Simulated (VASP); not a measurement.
Cs3Pt: single point with PBE

Crystal: Cs3Pt.

```
CELL_PARAMETERS angstrom
5.77765 0.00000 0.00000
0.00000 5.77765 0.00000
0.00000 0.00000 5.77765
ATOMIC_POSITIONS crystal
Pt 0.50000 0.50000 0.50000
Cs 0.50000 0.00000 0.00000
Cs 0.00000 0.50000 0.00000
Cs 0.00000 0.00000 0.50000
```

* Program: VASP 6.6.1
* Task: single point
* Functional: PBE
* Potentials or basis: VASP PAW PBE potentials, release 64 (Pt, Cs_sv)
* Cutoff: 520 eV
* k mesh: 5 × 5 × 5
* Occupations: methfessel-paxton, width 0.05 eV
* Spin: no spin polarisation

The pressure is -0.2 GPa and the band gap on the k mesh is zero (an odd number of electrons rules out a gap without spin polarisation).

Levels at points of the mesh, in eV from the Fermi level:
```tsv
k point	band 15	band 16	band 17	band 18	band 19	band 20	band 21	band 22	band 23	band 24
(0.00, 0.00, 0.00)	-1.48	-1.34	-1.34	-1.34	-1.07	1.53	1.53	1.53	1.74	1.74
```

Run time: 40 s on 1 thread of Oxide Virtual Turin-like Processor (shared host), peak memory 0.3 GiB.

Caveat: spin-orbit coupling is left out, which moves the levels of the heavy elements.
